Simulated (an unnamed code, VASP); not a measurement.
Two plane-wave programs on I

Contents of POSCAR:

```
I
1.0
    4.0190542848     -2.4016353467      0.0000000000
    4.0190542848      2.4016353467      0.0000000000
    0.0000000000      0.0000000000     10.2694399738
I
4
Direct
    0.8457315776      0.1542684224      0.1200270546
    0.6542684224      0.3457315776      0.6200270546
    0.1542684224      0.8457315776      0.8799729454
    0.3457315776      0.6542684224      0.3799729454
```

INCAR.step1

```
SYSTEM = I
PREC = Accurate
ENCUT = 520
ISMEAR = -1
SIGMA = 0.05
LREAL = .False.
LASPH = .True.
NELM = 80
NBANDS = 22
GGA = PE
ALGO = Normal
EDIFF = 1E-4
LWAVE = .True.
LCHARG = .False.
```

The input INCAR.step2:

```
SYSTEM = I
PREC = Accurate
ENCUT = 520
EDIFF = 1E-6
ISMEAR = -1
SIGMA = 0.05
LREAL = .False.
LASPH = .True.
NELM = 80
ALGO = Normal
ISIF = 2
LWAVE = .False.
LCHARG = .False.
METAGGA = R2SCAN
LMIXTAU = .True.
NBANDS = 22
ISTART = 1
```

Contents of KPOINTS:

```
regular mesh
0
Gamma
  8 8 3
  0 0 0
```

Input for the unnamed code:

```yaml
crystal:
  lattice:
    - [4.0190542848, -2.4016353467, 0.0]
    - [4.0190542848, 2.4016353467, 0.0]
    - [0.0, 0.0, 10.2694399738]
  atoms:
    - { symbol: I, position: [0.8457315776, 0.1542684224, 0.1200270546] }
    - { symbol: I, position: [0.6542684224, 0.3457315776, 0.6200270546] }
    - { symbol: I, position: [0.1542684224, 0.8457315776, 0.8799729454] }
    - { symbol: I, position: [0.3457315776, 0.6542684224, 0.3799729454] }
hamiltonian:
  xc: r2scan
  pseudopotentials:
    kind: paw
    paw:
      I: "pseudopotentials/I.paw"
basis:
  ecutwfc: 500
  fft_grid_basis: typed
kpoints:
  mp_grid: { grid: [8, 8, 3], shift: [0, 0, 0] }
magnetization:
  spin_polarized: false
scf:
  occupations: { method: fermi_dirac, width: 0.05 }
output:
  stress: true
```

Alike in both runs: task single point; functional r2SCAN; k mesh 8 × 8 × 3; occupations fermi-dirac, width 0.05 eV; no spin polarisation.

|  | VASP | unnamed code |
| --- | --- | --- |
| version | VASP 6.6.1 | unnamed code |
| potentials or method | VASP PAW PBE potentials, release 64 (I) | plane waves (500 eV) with PAW, scalar-relativistic |
| plane-wave cutoff (eV) | 520 | 500 |
| valence electrons in the cell | 28 | 68 |

The unnamed code gave:

```
pressure (GPa)                                                : -2.1
traceless stress, the component that is largest in VASP (GPa) : -1.83
```

Question: Which values does VASP return?

Answer: Pressure (GPa): -2.1; traceless stress, the component that is largest in VASP (GPa): -1.85.

VASP's potentials were made for PBE, not for r2SCAN. The functional is the same, so the differences come from potentials, cutoffs and numerics. VASP's potentials hold 28 valence electrons a cell and the unnamed code's 68, so a difference there can come from the potentials and not from the codes.

Spin-orbit coupling is off throughout.
